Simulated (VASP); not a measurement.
Here is a VASP 6.6.1 calculation.

Contents of INCAR:

```
SYSTEM = Ge4MoW
PREC = Accurate
ENCUT = 520
EDIFF = 1E-6
ISMEAR = 0
SIGMA = 0.1
LREAL = .False.
LASPH = .True.
NELM = 100
ALGO = Normal
ISIF = 2
LWAVE = .False.
LCHARG = .False.
GGA = PE
NBANDS = 51
```

The input KPOINTS:

```
regular mesh
0
Gamma
  10 10 8
  0 0 0
```

File POSCAR:

```
Ge4MoW
1.0
    2.3381130964     -4.1015323897      0.0000000000
    2.3381130964      4.1015323897      0.0000000000
    0.0000000000      0.0000000000      4.6754492377
Ge Mo W
4 1 1
Direct
    0.3370622786      0.6629377214      0.0000000000
    0.8375499556      0.1624500444      0.5000000000
    0.6629377214      0.3370622786      0.0000000000
    0.1624500444      0.8375499556      0.5000000000
    0.0000000000      0.0000000000      0.0000000000
    0.5000000000      0.5000000000      0.5000000000
```

Potentials or basis: VASP PAW PBE potentials, release 64 (Ge_d, Mo_sv, W_sv).

Launch:

```sh
$ cat potpaw_PBE.64/Ge_d/POTCAR potpaw_PBE.64/Mo_sv/POTCAR potpaw_PBE.64/W_sv/POTCAR > POTCAR
$ mpirun -np 1 vasp_std > vasp.out
```

Question: Predict the pressure.

Answer: 5.9 GPa.

Question: What does it give for the largest force?

Answer: 0.006 eV/Å.

Question: Estimate the band gap on the k mesh.

Answer: Zero (bands 42 and 43 overlap by 1.03 eV).

Forces in eV/Å, atoms in the order of the input:
```
Ge   0.000  0.006  0.000
Ge   0.000  0.005  0.000
Ge   0.000 -0.006  0.000
Ge   0.000 -0.005  0.000
Mo   0.000  0.000  0.000
W    0.000  0.000  0.000
```

Caveat: the cell stands under pressure; spin-orbit coupling is left out, which moves the levels of the heavy elements.

Run time: the PBE single point behind this (6 atoms in its input) took 18 min of wall time on one MPI rank of Intel Xeon 8259CL. The host was shared with other jobs.
